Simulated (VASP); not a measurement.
# RbCl: single point with PBE

The system is RbCl.

```xyz
2
Lattice="0.0000 3.3171 3.3171 3.3171 0.0000 3.3171 3.3171 3.3171 0.0000" Properties=species:S:1:pos:R:3 pbc="T T T"
Rb    0.0000    0.0000    0.0000
Cl    3.3171    3.3171    3.3171
```

This cell differs from its parent crystal: volume scaled by 1.04.

```json
{
 "Program": "VASP 6.6.1",
 "Task": "single point",
 "Functional": "PBE",
 "Potentials or basis": "VASP PAW PBE potentials, release 64 (Rb_sv, Cl)",
 "Cutoff": "500 eV",
 "k mesh": "7 × 7 × 7",
 "Occupations": "fermi-dirac, width 0.05 eV",
 "Spin": "no spin polarisation",
 "Dipole correction": "no",
 "Further INCAR settings": "ALGO = Normal; EDIFF = 1e-06; NBANDS = 15"
}
```

The pressure is 0.4 GPa and the band gap on the k mesh is 4.92 eV, direct.

Levels at points of the mesh, in eV from the valence-band top:
```
           k point  band 4  band 5  band 6  band 7  band 8  band 9  band 10  band 11  band 12  band 13
(0.00, 0.00, 0.00)   -8.03   -8.03    0.00    0.00    0.00    4.92     7.98     7.98     7.98     8.94
```

Run time: 64 s on 1 thread of AMD EPYC 7R13, with other jobs on the host, peak memory 0.17 GiB.

 A k mesh can miss the band edges.
